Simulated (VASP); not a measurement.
# SnSe2 (P-3m1) in VASP: a series of runs

SnSe2 is run at these levels: PBE; tasks: single point.

Everything below comes from runs of VASP 6.6.1. Logs are shortened: lines on timing, memory, paths and dates and some standing lists are left out, and cuts for length are marked.

### 1 The cell of the first run

It takes space group P-3m1 (No. 164, trigonal). Conventional cell: a = 3.825 Å, b = 3.825 Å, c = 6.227 Å, α = 90.00°, β = 90.00°, γ = 120.00°. Sn (site symmetry -3m) has 6 Se at 2.71 Å within 3.6 Å. Se (site symmetry 3m) has 3 Sn at 2.71 Å within 3.6 Å.

### 2 Single point, PBE

The input, INCAR:

```
SYSTEM = SnSe2
PREC = Accurate ; ENCUT = 500
EDIFF = 1E-6 ; ISMEAR = 0
SIGMA = 0.01 ; LREAL = .False.
LASPH = .True. ; NELM = 120
ALGO = Normal ; ISIF = 2
LWAVE = .False. ; LCHARG = .False.
GGA = PE ; NBANDS = 20
GGA_COMPAT = .False.
```

The input, KPOINTS:

```
Automatic mesh
0
Gamma
  6 6 2
  0 0 0
```

The input, POSCAR:

```
SnSe2
1.0
    3.8251493292      0.0000000000      0.0000000000
   -1.9125746646      3.3126764923      0.0000000000
    0.0000000000      0.0000000000      6.2270790415
Sn Se
1 2
Direct
    0.0000000000      0.0000000000      0.0000000000
    0.3333333333      0.6666666667      0.2530782243
    0.6666666667      0.3333333333      0.7469217757
```

Potentials or basis: VASP PAW PBE potentials, release 64 (Sn_d, Se).

On the command line:

```bash
cat potpaw_PBE.64/Sn_d/POTCAR potpaw_PBE.64/Se/POTCAR > POTCAR
mpirun -np 1 vasp_std > vasp.out
```

OUTCAR:

```text
SYSTEM = SnSe2
   PREC = Accurate
   ENCUT = 500
   EDIFF = 1E-6
   ISMEAR = 0
   LREAL = .False.
   LASPH = .True.
   NELM = 120
   ISIF = 2
   GGA = PE

 ion  position               nearest neighbor table
   1  0.000  0.000  0.000-   2 2.71   3 2.71   2 2.71   3 2.71   3 2.71   2 2.71
   2  0.333  0.667  0.253-   1 2.71   1 2.71   1 2.71
   3  0.667  0.333  0.747-   1 2.71   1 2.71   1 2.71

  LATTYP: Found a hexagonal cell.
 ALAT       =     3.8251493292
 C/A-ratio  =     1.6279309657

  Lattice vectors:

 A1 = (   3.8251493292,   0.0000000000,   0.0000000000)
 A2 = (  -1.9125746646,   3.3126764923,   0.0000000000)
 A3 = (   0.0000000000,   0.0000000000,   6.2270790415)

Analysis of symmetry for initial positions (statically):
=====================================================================
 Subroutine PRICEL returns:
 Original cell was already a primitive cell.

 Routine SETGRP: Setting up the symmetry group for a
 hexagonal supercell.

 Subroutine GETGRP returns: Found 12 space group operations
 (whereof 12 operations were pure point group operations)
 out of a pool of 24 trial point group operations.

The static configuration has the point symmetry D_3d.

Analysis of symmetry for dynamics (positions and initial velocities):
=====================================================================
 Subroutine PRICEL returns:
 Original cell was already a primitive cell.

 Routine SETGRP: Setting up the symmetry group for a
 hexagonal supercell.

 Subroutine GETGRP returns: Found 12 space group operations
 (whereof 12 operations were pure point group operations)
 out of a pool of 24 trial point group operations.

The dynamic configuration has the point symmetry D_3d.

 Subroutine INISYM returns: Found 12 space group operations
 (whereof 12 operations are pure point group operations),
 and found     1 'primitive' translations

----------------------------------------------------------------------------------------

                                     Primitive cell

  volume of cell :      78.9063

  direct lattice vectors                    reciprocal lattice vectors
     3.825149329  0.000000000  0.000000000     0.261427702  0.150935354  0.000000000
    -1.912574665  3.312676492  0.000000000     0.000000000  0.301870709  0.000000000
     0.000000000  0.000000000  6.227079041     0.000000000  0.000000000  0.160588936

  length of vectors
     3.825149329  3.825149329  6.227079041     0.301870709  0.301870709  0.160588936

  position of ions in fractional coordinates (direct lattice)
     0.000000000  0.000000000  0.000000000
     0.333333333  0.666666667  0.253078224
     0.666666667  0.333333333  0.746921776

  ion indices of the primitive-cell ions
   primitive index   ion index
                 1           1
                 2           2
                 3           3

----------------------------------------------------------------------------------------

 KPOINTS: Automatic mesh

Automatic generation of k-mesh.
 Grid dimensions read from file:
 generate k-points for:    6    6    2

 Generating k-lattice:

  Cartesian coordinates                     Fractional coordinates (reciprocal lattice)
     0.043571284  0.025155892  0.000000000     0.166666667  0.000000000  0.000000000
     0.000000000  0.050311785  0.000000000     0.000000000  0.166666667  0.000000000
     0.000000000  0.000000000  0.080294468     0.000000000  0.000000000  0.500000000

  Length of vectors
     0.050311785  0.050311785  0.080294468

  Shift w.r.t. Gamma in fractional coordinates (k-lattice)
     0.000000000  0.000000000  0.000000000

 Subroutine IBZKPT returns following result:
 ===========================================

 Found     14 irreducible k-points:

 Following reciprocal coordinates:
            Coordinates               Weight
  0.000000  0.000000  0.000000      1.000000
  0.166667  0.000000  0.000000      6.000000
  0.333333 -0.000000  0.000000      6.000000
  0.500000 -0.000000  0.000000      3.000000
  0.166667  0.166667  0.000000      6.000000
  0.333333  0.166667  0.000000     12.000000
  0.333333  0.333333  0.000000      2.000000
  0.000000  0.000000  0.500000      1.000000
  0.166667  0.000000  0.500000      6.000000
  0.333333 -0.000000  0.500000      6.000000
  0.500000 -0.000000  0.500000      3.000000
  0.166667  0.166667  0.500000      6.000000
  0.333333  0.166667  0.500000     12.000000
  0.333333  0.333333  0.500000      2.000000
   k-points           NKPTS =     14   k-points in BZ     NKDIM =     14   number of bands    NBANDS=     20
   number of dos      NEDOS =    301   number of ions     NIONS =      3
   total plane-waves  NPLWV =  37632
   dimension x,y,z NGX =    28 NGY =   28 NGZ =   48
   dimension x,y,z NGXF=    56 NGYF=   56 NGZF=   96
   ions per type =               1   2
   NGX,Y,Z   is equivalent  to a cutoff of  12.17, 12.17, 12.81 a.u.
   NGXF,Y,Z  is equivalent  to a cutoff of  24.34, 24.34, 25.63 a.u.
 SYSTEM =  SnSe2
   PREC   = accura    normal or accurate (medium, high low for compatibility)
   ISTART =      0    job   : 0-new  1-cont  2-samecut
   ICHARG =      2    charge: 1-file 2-atom 10-const
   ISPIN  =      1    spin polarized calculation?
   LNONCOLLINEAR =      F non collinear calculations
   LSORBIT =      F    spin-orbit coupling
   LASPH  =      T    aspherical Exc in radial PAW
   ENCUT  =  500.0 eV  36.75 Ry    6.06 a.u.   6.97  6.97 11.35*2*pi/ulx,y,z
   NELM   =    120;   NELMIN=  2; NELMDL= -5     # of ELM steps
   EDIFF  = 0.1E-05   stopping-criterion for ELM
   LREAL  =      F    real-space projection
   EDIFFG = 0.1E-04   stopping-criterion for IOM
   NSW    =      0    number of steps for IOM
   IBRION =     -1    ionic relax: 0-MD 1-quasi-New 2-CG
   NFREE  =      0    steps in history (QN), initial steepest desc. (CG)
   ISIF   =      2    stress and relaxation
   ISYM   =      2    0-nonsym 1-usesym 2-fastsym
   POTIM  = 0.5000    time-step for ionic-motion
   TEBEG  =    0.0;   TEEND  =   0.0 temperature during run
   PSTRESS=    0.0 pullay stress
   NELECT =      26.0000    total number of electrons
   NUPDOWN=      -1.0000    fix difference up-down
   EMIN   =  10.00;   EMAX   =-10.00  energy-range for DOS
   EFERMI =   0.00;   METHOD = LEGACY
   ISMEAR =     0;   SIGMA  =   0.01  broadening in eV -4-tet -1-fermi 0-gaus
   EFERMI_NEDOS =   21; number of points for ismear=-14 and -15
   IALGO  =     38    algorithm
   IMIX   =      4    mixing-type and parameters
     AMIX     =   0.40;   BMIX     =  1.00
     AMIX_MAG =   1.60;   BMIX_MAG =  1.00
  volume/ion in A,a.u.               =      26.30       177.50
  Fermi-wavevector in a.u.,A,eV,Ry     =   1.130738  2.136785 17.395982  1.278569
  Thomas-Fermi vector in A             =   2.267435
   LORBIT       =      0    0 simple, 1 ext, 2 COOP (PROOUT), +10 PAW based schemes
   GGA     = PE    functional components
   LHFCALC =     F    Hartree Fock is set to
   AEXX    =    0.0000 exact exchange contribution
   IVDW    =     0    specifies the selected vdW correction
   LEPSILON=     F    determine dielectric tensor
   LRPA    =     F    only Hartree local field effects (RPA)
 non-spin polarized calculation
 Gauss-broadening in eV      SIGMA  =   0.01
  energy-cutoff  :      500.00
  volume of cell :       78.91
 maximum number of plane-waves:      2020
 NGX is ok and might be reduce to    28

 number of electron      26.0000000 magnetization

 Free energy of the ion-electron system (eV)
  ---------------------------------------------------
  ext. energy  EPLUGINS =         0.00000000
  ---------------------------------------------------
  free energy    TOTEN  =       -11.81978425 eV

  energy without entropy =      -11.81978425  energy(sigma->0) =      -11.81978425

 E-fermi :   4.0126     XC(G=0):  -9.3741

 val. band max:        3.8905204878   @ k =   0.1667   0.0000   0.0000
 cond. band min:       4.6781389959   @ k =   0.5000  -0.0000   0.5000
 fundamental gap:      0.7876185080
 Fermi energy:         4.0125788917

 k-point     1 :       0.0000    0.0000    0.0000
  band No.  band energies     occupation
      1     -17.2858      2.00000
      2     -17.2858      2.00000
      3     -17.2504      2.00000
      4     -17.2380      2.00000
      5     -17.2380      2.00000
      6      -9.8306      2.00000
[... 12 lines left out ...]
     19      12.9310      0.00000
     20      12.9310      0.00000

 k-point     2 :       0.1667    0.0000    0.0000
  band No.  band energies     occupation
      1     -17.2972      2.00000
      2     -17.2770      2.00000
      3     -17.2461      2.00000
      4     -17.2410      2.00000
      5     -17.2365      2.00000
      6      -9.5652      2.00000
[... 12 lines left out ...]
     19      12.1858      0.00000
     20      13.2081      0.00000

 k-point     3 :       0.3333   -0.0000    0.0000
  band No.  band energies     occupation
      1     -17.3236      2.00000
      2     -17.2667      2.00000
      3     -17.2558      2.00000
      4     -17.2259      2.00000
      5     -17.2249      2.00000
      6      -8.8610      2.00000
[... 12 lines left out ...]
     19      12.9438      0.00000
     20      13.7003      0.00000

 k-point     4 :       0.5000   -0.0000    0.0000
  band No.  band energies     occupation
      1     -17.3375      2.00000
      2     -17.2652      2.00000
      3     -17.2604      2.00000
      4     -17.2169      2.00000
      5     -17.2164      2.00000
      6      -8.2586      2.00000
[... 199 lines left out ...]
 k-point    13 :       0.3333    0.1667    0.5000
  band No.  band energies     occupation
      1     -17.3238      2.00000
      2     -17.2766      2.00000
      3     -17.2523      2.00000
      4     -17.2279      2.00000
      5     -17.2164      2.00000
      6      -8.2202      2.00000
[... 12 lines left out ...]
     19      12.3253      0.00000
     20      13.6798      0.00000

 k-point    14 :       0.3333    0.3333    0.5000
  band No.  band energies     occupation
      1     -17.3020      2.00000
      2     -17.3020      2.00000
      3     -17.2368      2.00000
      4     -17.2368      2.00000
      5     -17.2197      2.00000
      6      -7.8205      2.00000
[... 12 lines left out ...]
     19      13.0797      0.00000
     20      13.0953      0.00000

------------------------ aborting loop because EDIFF is reached ----------------------------------------

  FORCE on cell =-STRESS in cart. coord.  units (eV):
  Direction    XX          YY          ZZ          XY          YZ          ZX
  --------------------------------------------------------------------------------------
  -------------------------------------------------------------------------------------
  Total        1.4918808      1.4918808      1.4079023      0.0000000      0.0000000     -0.0000000
  in kB       30.2923465     30.2923465     28.5871790      0.0000000      0.0000000     -0.0000000
  external PRESSURE =      29.7239573 kB  Pullay stress =       0.0000000 kB

 VOLUME and BASIS-vectors are now :
 -----------------------------------------------------------------------------
  energy-cutoff  :      500.00
  volume of cell :       78.91
      direct lattice vectors                 reciprocal lattice vectors
     3.825149329  0.000000000  0.000000000     0.261427702  0.150935354  0.000000000
    -1.912574665  3.312676492  0.000000000     0.000000000  0.301870709  0.000000000
     0.000000000  0.000000000  6.227079041     0.000000000  0.000000000  0.160588936

 POSITION                                       TOTAL-FORCE (eV/Angst)
 -----------------------------------------------------------------------------------
      0.00000      0.00000      0.00000         0.000000      0.000000      0.000000
     -0.00000      2.20845      1.57594        -0.000000      0.000000      0.262995
      1.91257      1.10423      4.65114        -0.000000      0.000000     -0.262995
 -----------------------------------------------------------------------------------
    total drift:                               -0.000000      0.000000      0.000000

  FREE ENERGIE OF THE ION-ELECTRON SYSTEM (eV)
  ---------------------------------------------------
  free  energy   TOTEN  =       -11.8197842497 eV

  energy  without entropy=      -11.8197842497  energy(sigma->0) =      -11.81978425
```

Wall time 15 s (1 thread of Intel Xeon 8481C, shared host); peak memory 0.19 GiB.

Results:

- Free energy: -11.8198 eV
- Pressure: 3.0 GPa
- Largest force: 0.263 eV/Å
- Band gap on the k mesh: 0.79 eV (least direct gap 1.12 eV)

Forces in eV/Å, atoms in the order of the input:
```
Sn   0.000  0.000  0.000
Se   0.000  0.000  0.263
Se   0.000  0.000 -0.263
```

Stress tensor (GPa, compression positive):
```
3.03 0.00 0.00
0.00 3.03 0.00
0.00 0.00 2.86
```

Caveat: the k points lie up to 0.50 Å⁻¹ apart; semilocal functionals underestimate gaps, and a narrow one can read as zero; spin-orbit coupling is left out, which moves the levels of the heavy elements; this functional lacks dispersion, which binds layers or chains, so the pressure and a relaxed spacing across them are unreliable.

### 3 Single point, PBE

The input, INCAR:

```
SYSTEM = SnSe2
  ALGO = Normal
  EDIFF = 1E-6
  ENCUT = 500
  GGA = PE
  GGA_COMPAT = .FALSE.
  ISIF = 2
  ISMEAR = 0
  LASPH = .TRUE.
  LCHARG = .TRUE.
  LELF = .TRUE.
  LREAL = .FALSE.
  LVHAR = .TRUE.
  LWAVE = .FALSE.
  NBANDS = 20
  NELM = 120
  PREC = Accurate
  SIGMA = 0.001
```

The input, KPOINTS:

```
k-points
0
G
  6 6 4
  0 0 0
```

POSCAR is that of step 2.

Potentials or basis: VASP PAW PBE potentials, release 64 (Sn_d, Se).

On the command line:

```bash
cat potpaw_PBE.64/Sn_d/POTCAR potpaw_PBE.64/Se/POTCAR > POTCAR
mpirun -np 1 vasp_std > vasp.out
```

It took 38 s on 1 thread of Intel Xeon 8481C, shared host; peak memory 0.2 GiB.

Results (log left out):

- Free energy: -11.8128 eV
- Pressure: 3.0 GPa
- Largest force: 0.262 eV/Å
- Band gap on the k mesh: 0.79 eV (least direct gap 1.12 eV)

Forces on the atoms (eV/Å):
```
Sn   0.000  0.000  0.000
Se   0.000  0.000  0.262
Se   0.000  0.000 -0.262
```

Levels at points of the mesh, in eV from the valence-band top:
| k point | band 10 | band 11 | band 12 | band 13 | band 14 | band 15 | band 16 | band 17 |
| --- | --- | --- | --- | --- | --- | --- | --- | --- |
| (0.00, 0.00, 0.00) | -0.52 | -0.25 | -0.25 | -0.07 | 1.05 | 3.11 | 4.70 | 4.70 |
| (0.50, 0.00, 0.00) | -2.84 | -2.42 | -1.20 | -0.22 | 1.20 | 3.80 | 5.37 | 5.43 |
| (0.00, 0.00, 0.50) | -0.61 | -0.61 | -0.09 | -0.09 | 2.49 | 3.03 | 4.44 | 4.44 |
| (0.50, 0.00, 0.50) | -2.25 | -1.94 | -0.78 | -0.61 | 0.79 | 4.21 | 4.77 | 5.84 |

Caveat: the cell stands under pressure; semilocal functionals underestimate gaps, and a narrow one can read as zero; spin-orbit coupling is left out, which moves the levels of the heavy elements; this functional lacks dispersion, which binds layers or chains, so the pressure and a relaxed spacing across them are unreliable.
